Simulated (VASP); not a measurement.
Wanted: the native input for a VASP 6.6.1 run.

```
Task                   : single point
Functional             : r2SCAN
Dispersion             : D3(BJ)
Potentials or basis    : VASP PAW PBE potentials, release 64 (O, H, C)
Cutoff                 : 580 eV
k mesh                 : 1 × 1 × 1
Occupations            : fermi-dirac, width 0.02 eV
Spin                   : no spin polarisation
Dipole correction      : no
Further INCAR settings : LREAL = Auto; ALGO = Normal; EDIFF = 1e-06; NBANDS = 69
```

The system is H22CO11.

```
O H C
1.0
     6.87464    0.00000    0.00000
     0.00000    6.87464    0.00000
     0.00000    0.00000    6.87464
O H C
11 22 1
Direct
  0.46816 0.15515 0.30428
  0.08894 0.43183 0.57407
  0.82970 0.70012 0.74584
  0.75143 0.99248 0.16893
  0.43637 0.80269 0.04227
  0.63638 0.52395 0.31399
  0.24249 0.77345 0.44554
  0.01063 0.66910 0.15615
  0.95846 0.32106 0.96658
  0.16698 0.99127 0.74373
  0.53683 0.35189 0.91426
  0.34131 0.21399 0.27997
  0.54641 0.27841 0.33245
  0.04981 0.29882 0.55046
  0.97520 0.48829 0.63769
  0.73861 0.71989 0.85148
  0.90396 0.81146 0.76510
  0.66018 0.04330 0.26695
  0.75764 0.09603 0.07372
  0.45146 0.93227 0.11634
  0.32538 0.75713 0.11362
  0.77051 0.57436 0.34731
  0.59647 0.63101 0.21603
  0.21715 0.89496 0.50922
  0.20500 0.66011 0.53334
  0.96811 0.79609 0.18663
  0.11020 0.67017 0.25187
  0.07150 0.41108 0.97615
  0.84269 0.39209 0.93870
  0.28336 0.94730 0.81596
  0.12118 0.12853 0.78131
  0.50100 0.51684 0.67090
  0.47373 0.21332 0.65253
  0.47619 0.36501 0.74544
```

These files were run (other wordings do the same):

POSCAR

```
H22CO11
1.0
    6.8746390000      0.0000000000      0.0000000000
    0.0000000000      6.8746390000      0.0000000000
    0.0000000000      0.0000000000      6.8746390000
O H C
11 22 1
Direct
    0.4681554915      0.1551499650      0.3042777955
    0.0889355790      0.4318335843      0.5740665073
    0.8297017487      0.7001240356      0.7458427999
    0.7514285477     -0.0075203949      0.1689252337
    0.4363720044      0.8026894212      0.0422713105
    0.6363825068      0.5239547851      0.3139946694
    0.2424854600      0.7734515223      0.4455361220
    0.0106332856      0.6690969519      0.1561536540
    0.9584648736      0.3210641315      0.9665816634
    0.1669760405     -0.0087277310      0.7437335982
    0.5368281884      0.3518875682      0.9142589160
    0.3413124675      0.2139894182      0.2799710647
    0.5464141463      0.2784146193      0.3324538205
    0.0498062516      0.2988229636      0.5504579950
   -0.0248013023      0.4882874577      0.6376916664
    0.7386133294      0.7198923463      0.8514774376
    0.9039601934      0.8114607909      0.7651019930
    0.6601801200      0.0433040920      0.2669521992
    0.7576397830      0.0960341336      0.0737202346
    0.4514564328      0.9322671343      0.1163406544
    0.3253843584      0.7571306653      0.1136205116
    0.7705131862      0.5743574317      0.3473055094
    0.5964676836      0.6310149522      0.2160258888
    0.2171459476      0.8949560842      0.5092194659
    0.2049998553      0.6601073889      0.5333370960
   -0.0318853106      0.7960854381      0.1866279815
    0.1102021503      0.6701733720      0.2518677708
    1.0715035364      0.4110761307      0.9761530751
    0.8426915217      0.3920933157      0.9386965628
    0.2833603335     -0.0527009491      0.8159555724
    0.1211845451      0.1285303854      0.7813064802
    0.5010008526      0.5168416843      0.6709006829
    0.4737266931      0.2133202922      0.6525288091
    0.4761850040      0.3650082572      0.7454355058
```

INCAR.step1

```
PREC = Accurate
ENCUT = 580
ISMEAR = -1
SIGMA = 0.02
LREAL = Auto
LASPH = True
NELM = 120
NBANDS = 69
GGA = PE
ALGO = Normal
EDIFF = 1E-5
LWAVE = True
LCHARG = False
GGA_COMPAT = False
```

INCAR.step2

```
PREC = Accurate
ENCUT = 580
EDIFF = 1E-6
ISMEAR = -1
SIGMA = 0.02
LREAL = Auto
LASPH = True
NELM = 120
ALGO = Normal
ISIF = 2
LWAVE = False
LCHARG = False
METAGGA = R2SCAN
LMIXTAU = True
IVDW = 12
VDW_S6 = 1.0
VDW_S8 = 0.78981345
VDW_A1 = 0.49484001
VDW_A2 = 5.73083694
NBANDS = 69
ISTART = 1
GGA_COMPAT = False
```

KPOINTS

```
regular mesh
0
Gamma
  1 1 1
```

Potentials or basis: VASP PAW PBE potentials, release 64 (O, H, C).

Launch:

```sh
$ cat potpaw_PBE.64/O/POTCAR potpaw_PBE.64/H/POTCAR potpaw_PBE.64/C/POTCAR > POTCAR
$ cp INCAR.step1 INCAR
$ mpirun -np 1 vasp_gam > vasp.out
$ cp INCAR.step2 INCAR
$ mpirun -np 1 vasp_gam > vasp.out
```

It gave:

The pressure is -2.0 GPa. The largest force is 3.413 eV/Å and the band gap on the k mesh is 3.47 eV. The dispersion energy per atom is -0.019 eV.

Caveat: the k points lie up to 0.91 Å⁻¹ apart; the atoms stand as in a frame of molecular dynamics; the PAW data sets were made with another functional, which shifts forces and pressure a little.

Wall time 2.5 min on 1 thread of Intel Xeon 8481C, on a shared host, peak memory 0.45 GiB.
